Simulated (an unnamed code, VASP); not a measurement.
## WS2 in VASP and in the unnamed code

```xyz
6
Lattice="3.0215 0.0000 0.0000 -1.5107 2.6167 0.0000 0.0000 0.0000 24.5327" Properties=species:S:1:pos:R:3 pbc="T T T"
W     0.0000    1.7445   15.5676
W     1.5107    0.8722    8.9651
S     0.0000    1.7445    7.3344
S     1.5107    0.8722   13.9357
S     0.0000    1.7445   10.5969
S     1.5107    0.8722   17.1982
```

Alike in both runs: task single point; functional PBEsol; k mesh 12 × 12 × 2; occupations gaussian, width 0.05 eV; no spin polarisation.

```csv
,VASP,unnamed code
version,VASP 6.6.1,unnamed code
potentials or method,"VASP PAW PBE potentials, release 64 (W_sv, S)","scalar-relativistic, plane waves, PAW"
plane-wave cutoff (eV),520,420
valence electrons in the cell,52,52
```

|  | VASP | unnamed code | unnamed code less VASP |
| --- | --- | --- | --- |
| gap on the k mesh at the Fermi level (eV) | 1.46 | 1.46 | -0.001 |
| least direct gap on the mesh (eV) | 2.35 | 2.34 | -0.005 |
| rms of the force components (eV/Å) | 0.145 | 0.155 | +0.0095 |

VASP's potentials were made for PBE, not for PBEsol, and the unnamed code warns of the same on its side. Atom by atom the forces differ by 0.010 eV/Å (rms over components).

Neither program's run includes spin-orbit coupling.

Run times:

- unnamed code: 18 s of wall time on 2 threads of an Arm Neoverse N1, started by `dft run input.yaml --threads 2 --pin off --max-ram 4096MiB --backend cpu --events-out ev --progress --plain --runs-dir out`.

Each run was timed once on a host shared with other jobs, which can slow it. A time includes anything else that the run computed. The unnamed code was a development build. These times show the scale of the cost.
